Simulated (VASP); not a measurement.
**LiY3: single point with PBEsol**

The system is LiY3.

```
Li Y
1.0
     4.91971    0.00000    0.00000
     0.00000    4.91971    0.00000
     0.00000    0.00000    4.91971
Li Y
1 3
Direct
  0.00000 0.00000 0.00000
  0.50000 0.50000 0.00000
  0.50000 0.00000 0.50000
  0.00000 0.50000 0.50000
```

```yaml
Program: VASP 6.6.1
Task: single point
Functional: PBEsol
Potentials_or_basis: VASP PAW PBE potentials, release 64 (Li_sv, Y_sv)
Cutoff: 750 eV
k_mesh: 5 × 5 × 5
Occupations: methfessel-paxton, width 0.1 eV
Spin: no spin polarisation
Dipole_correction: no
Further_INCAR_settings: ALGO = Normal; EDIFF = 1e-06; NBANDS = 26
```

* Pressure: -1.6 GPa
* Band gap on the k mesh: zero (bands 18 and 19 overlap by 0.66 eV)

Levels at points of the mesh, in eV from the Fermi level:
```
           k point  band 15  band 16  band 17  band 18  band 19  band 20  band 21  band 22
(0.00, 0.00, 0.00)    -1.95    -0.74    -0.74    -0.37    -0.37    -0.37     1.95     1.95
```

Wall time 59 s on 1 thread of Intel Xeon 8481C, on a shared host, peak memory 0.36 GiB.

Caveat: the PAW data sets were made with another functional, which shifts forces and pressure a little.
